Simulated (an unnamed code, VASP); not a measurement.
# HfH2 in VASP and in the unnamed code

```xyz
6
Lattice="0.0000 3.1601 3.1601 3.1601 0.0000 3.1601 3.1601 3.1601 0.0000" Properties=species:S:1:pos:R:3 pbc="T T T"
Hf    0.0000    0.0000    0.0000
Hf    1.5800    1.5800    1.5800
H     3.9501    3.9501    3.9501
H     3.9501    2.3700    2.3700
H     2.3700    2.3700    3.9501
H     2.3700    3.9501    2.3700
```

Alike in both runs: functional PBE; k mesh 6 × 6 × 6; occupations gaussian, width 0.1 eV; no spin polarisation.

The unnamed code relaxed the structure, and its values are those at the end. VASP's run is a single point on that final structure, the one shown.

|  | VASP | unnamed code |
| --- | --- | --- |
| version | VASP 6.6.1 | unnamed code |
| potentials or method | VASP PAW PBE potentials, release 64 (Hf_pv, H), cutoff 520 eV | scalar-relativistic, plane waves, PAW |
| valence electrons in the cell | 24 | 56 |

|  | VASP | unnamed code | unnamed code less VASP |
| --- | --- | --- | --- |
| gap on the k mesh at the Fermi level (eV) | none | none | - |
| pressure (GPa) | -0.4 | 0.2 | +0.60 |

A gap of «none» marks a metal or a gap that the smearing closes. With one functional, cell and mesh, what is left measures potentials, basis and numerics. VASP's potentials hold 24 valence electrons a cell and the unnamed code's 56, so a difference there can come from the potentials and not from the codes.

Neither program's run includes spin-orbit coupling.

How long it took:

|  | VASP | unnamed code |
| --- | --- | --- |
| wall time | not given | 9.5 s |
| run on | 1 core | 1 thread |
| processor | Intel Xeon Platinum 8488C (Sapphire Rapids) | Arm Neoverse V2 |
| launch command | `mpirun -np 1 vasp_std > vasp.out` | `dft run input.yaml --threads 1 --pin off --max-ram 2560MiB --backend cpu --events-out ev --progress --plain --runs-dir out` |

Each run was timed once on a host shared with other jobs, which can slow it. The unnamed code's time covers its whole relaxation, of 5 steps. The unnamed code was a development build. These times show the scale of the cost.
